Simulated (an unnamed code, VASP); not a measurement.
# Sb: VASP beside the unnamed code

File INCAR:

```
PREC     = Accurate       # precision mode
ENCUT    = 520            # plane-wave cutoff, eV
EDIFF    = 1E-7           # SCF threshold, eV
ISMEAR   = 0              # smearing method
SIGMA    = 0.15           # smearing width, eV
LREAL    = F              # projectors in reciprocal space
LASPH    = T              # aspherical terms in the spheres
NELM     = 80             # most SCF steps
ALGO     = Normal         # electronic algorithm
ISIF     = 2              # what is computed and relaxed
LWAVE    = F              # write WAVECAR
LCHARG   = F              # write CHGCAR
GGA      = PE             # functional
NBANDS   = 12             # bands
```

File KPOINTS:

```
regular mesh
0
Gamma
  12 12 12
```

POSCAR

```
Sb
1.0
    2.1506003320      1.2416496806      3.7440000000
   -2.1506003320      1.2416496806      3.7440000000
    0.0000000000     -2.4832993611      3.7440000000
Sb
2
Direct
    0.2847243465      0.1860858263      0.1499816221
    0.7663600000      0.7663600000      0.7663600000
```

Input for the unnamed code:

```yaml
crystal:
  lattice:
    - [2.150600332, 1.2416496806, 3.744]
    - [-2.150600332, 1.2416496806, 3.744]
    - [0.0, -2.4832993611, 3.744]
  atoms:
    - { symbol: Sb, position: [0.2847243465, 0.1860858263, 0.1499816221] }
    - { symbol: Sb, position: [0.76636, 0.76636, 0.76636] }
basis:
  ecutwfc: 420
kpoints:
  mp_grid: { grid: [12, 12, 12] }
hamiltonian:
  xc: pbe
scf:
  occupations: { method: gaussian, width: 0.15 }
output:
  forces: true
  stress: true
  eigenvalues: true
```

Alike in both runs: task single point; functional PBE; k mesh 12 × 12 × 12; occupations gaussian, width 0.15 eV; no spin polarisation.

|  | VASP | unnamed code |
| --- | --- | --- |
| version | VASP 6.6.1 | unnamed code |
| potentials or method | VASP PAW PBE potentials, release 64 (Sb) | scalar-relativistic, plane waves, PAW |
| plane-wave cutoff (eV) | 520 | 420 |
| valence electrons in the cell | 10 | 30 |

```tsv
	VASP	unnamed code	unnamed code less VASP
gap on the k mesh at the Fermi level (eV)	none	none	-
pressure (GPa)	11.5	11.1	-0.40
traceless stress, the component that is largest in VASP (GPa)	-7.35	-7.12	+0.237
rms of the force components (eV/Å)	2.377	2.300	-0.0763
```

Atom by atom the forces differ by 0.076 eV/Å (rms over components). A gap of «none» marks a metal or a gap that the smearing closes. VASP's potentials hold 10 valence electrons a cell and the unnamed code's 30, so a difference there can come from the potentials and not from the codes.

Neither program's run includes spin-orbit coupling.

Run times:

|  | VASP | unnamed code |
| --- | --- | --- |
| wall time | not given | 44 s |
| run on | 1 core | 1 thread |
| processor | Intel Xeon 8259CL | Arm Neoverse V2 |
| launch command | `mpirun -np 1 vasp_std > vasp.out` | `dft run input.yaml --threads 1 --pin off --max-ram 2560MiB --backend cpu --events-out ev --progress --plain --runs-dir out` |

Each time is that of a single run on a shared host, so it is rough. A time includes anything else that the run computed. The unnamed code was a development build.
